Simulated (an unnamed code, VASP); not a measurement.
La2Zr3O: VASP beside the unnamed code

Contents of INCAR:

```
  ALGO = Normal
  EDIFF = 1E-7
  EDIFFG = -0.01
  ENCUT = 600
  GGA = PE
  IBRION = 2
  ISIF = 3
  ISMEAR = 0
  LASPH = True
  LCHARG = False
  LREAL = False
  LWAVE = False
  NELM = 80
  NSW = 100
  PREC = Accurate
  SIGMA = 0.1
```

File KPOINTS:

```
k-points
0
Gamma
  6 6 6
```

Contents of POSCAR:

```
La2Zr3O
1.0
    3.2322319469      1.8661299846      3.7176843125
   -3.2322319469      1.8661299846      3.7176843125
    0.0000000000     -3.7322599693      3.7176843125
La Zr O
2 3 1
Direct
    0.6266368559      0.6266368559      0.6266368559
    0.3733631441      0.3733631441      0.3733631441
    0.0000000000      0.5000000000      0.0000000000
    0.5000000000      0.0000000000      0.0000000000
    0.0000000000      0.0000000000      0.5000000000
    0.0000000000      0.0000000000      0.0000000000
```

Input for the unnamed code:

```yaml
crystal:
  lattice:
    - [3.2322319469, 1.8661299846, 3.7176843125]
    - [-3.2322319469, 1.8661299846, 3.7176843125]
    - [0.0, -3.7322599693, 3.7176843125]
  atoms:
    - { symbol: La, position: [0.6266368559, 0.6266368559, 0.6266368559] }
    - { symbol: La, position: [0.3733631441, 0.3733631441, 0.3733631441] }
    - { symbol: Zr, position: [0.0, 0.5, 0.0] }
    - { symbol: Zr, position: [0.5, 0.0, 0.0] }
    - { symbol: Zr, position: [0.0, 0.0, 0.5] }
    - { symbol: O, position: [0.0, 0.0, 0.0] }
basis:
  ecutwfc: 420
kpoints:
  mp_grid: { grid: [6, 6, 6] }
hamiltonian:
  xc: pbe
scf:
  occupations: { method: gaussian, width: 0.1 }
output:
  forces: true
  stress: true
  eigenvalues: true
  write_density: true
  write_potential: true
  elf: true
  volumetric_format: npy
relax:
  adjacent_minimum: "off"
  f_tol: 0.01
  max_steps: 80
  cell: { stress_tol: 0.05 }
```

Change from the starting cell: species swapped into the Ce2Al3Fe type (R-3m, No. 166).

Alike in both runs: task relaxation of cell and atoms; functional PBE; k mesh 6 × 6 × 6; occupations gaussian, width 0.1 eV; no spin polarisation.

|  | VASP | unnamed code |
| --- | --- | --- |
| version | VASP 6.6.1 | unnamed code |
| potentials or method | VASP PAW PBE potentials, release 64 (La, Zr_sv, O) | scalar-relativistic, plane waves, PAW |
| plane-wave cutoff (eV) | 600 | 420 |
| valence electrons in the cell | 64 | 64 |

```tsv
	VASP	unnamed code	unnamed code less VASP
gap on the k mesh at the Fermi level, each at its own relaxed structure (eV)	none	none	-
relaxed volume (Å³/atom)	22.49	22.47	-0.021
relaxed length of the cell vector where the two differ most in proportion (Å)	5.272	5.270	-0.0021
```

A gap of «none» marks a metal or a gap that the smearing closes.

Neither program's run includes spin-orbit coupling.

Cost of the runs:

- unnamed code: 20 s of wall time on 1 thread of an AMD EPYC 9R45 (Zen 5), started by `dft run input.yaml --threads 1 --pin off --max-ram 2560MiB --backend cpu --events-out ev --progress --plain --runs-dir out`.

Each run was timed once on a shared host, so it is rough. The unnamed code's time covers its whole relaxation, of 4 steps. The unnamed code was a development build. These times show the scale of the cost.
